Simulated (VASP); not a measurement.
## HS: single point with PBE

Crystal: HS.

```
S H
1.0
     0.00000    2.08904    2.08904
     2.08904    0.00000    2.08904
     2.08904    2.08904    0.00000
S H
1 1
Direct
  0.00000 0.00000 0.00000
  0.50000 0.50000 0.50000
```

```json
{
 "Program": "VASP 6.6.1",
 "Task": "single point",
 "Functional": "PBE",
 "Potentials or basis": "VASP PAW PBE potentials, release 64 (S, H)",
 "Cutoff": "500 eV",
 "k mesh": "12 × 12 × 12",
 "Occupations": "fermi-dirac, width 0.1 eV",
 "Spin": "no spin polarisation",
 "Dipole correction": "no",
 "Further INCAR settings": "ALGO = Normal; EDIFF = 1e-06; NBANDS = 10"
}
```

```
Pressure               : 4.7 GPa
Band gap on the k mesh : zero (an odd number of electrons rules out a gap without spin polarisation)
```

Levels at points of the mesh, in eV from the Fermi level:
| k point | band 1 | band 2 | band 3 | band 4 | band 5 | band 6 | band 7 | band 8 | band 9 |
| --- | --- | --- | --- | --- | --- | --- | --- | --- | --- |
| (0.00, 0.00, 0.00) | -17.03 | 1.74 | 1.74 | 1.74 | 2.91 | 10.97 | 10.97 | 10.97 | 15.55 |
| (0.50, 0.00, 0.00) | -12.95 | -9.26 | 0.76 | 0.76 | 5.25 | 7.88 | 9.31 | 9.31 | 19.45 |
| (0.50, 0.50, 0.00) | -11.88 | -6.57 | -2.59 | -1.77 | -1.77 | 5.40 | 19.47 | 20.77 | 21.21 |

Wall time 5.9 s on 1 thread of Intel Xeon 8481C, with other jobs on the host, peak memory 0.14 GiB.

Caveat: the cell stands under pressure; an odd number of electrons without spin polarisation forces a metal; a magnetic or distorted state may lie lower.
